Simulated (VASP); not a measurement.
Input of a VASP 6.6.1 run:

The input INCAR:

```
SYSTEM = LiF
  ALGO = Normal
  EDIFF = 1E-8
  ENCUT = 750
  GGA = PE
  GGA_COMPAT = .FALSE.
  IBRION = 8
  ISIF = 2
  ISMEAR = 0
  LASPH = .TRUE.
  LCHARG = .FALSE.
  LEPSILON = .TRUE.
  LREAL = .FALSE.
  LWAVE = .FALSE.
  NELM = 120
  NSW = 1
  PREC = Accurate
  SIGMA = 0.01
```

File KPOINTS:

```
k-points
0
G
  10 10 10
  0 0 0
```

POSCAR

```
LiF
1.0
    0.0000000000      2.0339655994      2.0339655994
    2.0339655994      0.0000000000      2.0339655994
    2.0339655994      2.0339655994      0.0000000000
Li F
1 1
Direct
    0.0000000000      0.0000000000      0.0000000000
    0.5000000000      0.5000000000      0.5000000000
```

Potentials or basis: VASP PAW PBE potentials, release 64 (Li_sv, F).

Command:

```console
$ cat potpaw_PBE.64/Li_sv/POTCAR potpaw_PBE.64/F/POTCAR > POTCAR
$ mpirun -np 1 vasp_std > vasp.out
```

Q: Predict the electronic dielectric tensor (diagonal).

A: 2.05.

Q: What does it give for the Born charges (mean of the diagonal)?

A: Li +1.05; F -1.05 e.

Q: What does it give for the highest phonon frequency at Γ, LO-TO splitting left out?

A: 267 cm⁻¹.

Phonon frequencies in cm⁻¹ (negative: imaginary):
```tsv
q point	frequencies
(0.000, 0.000, 0.000)	0 0 0 267 267 267
```

Timing: the PBE phonon run behind this took 4.8 min (wall time) on one MPI rank of Intel Xeon (Emerald Rapids). The host was shared with other jobs.
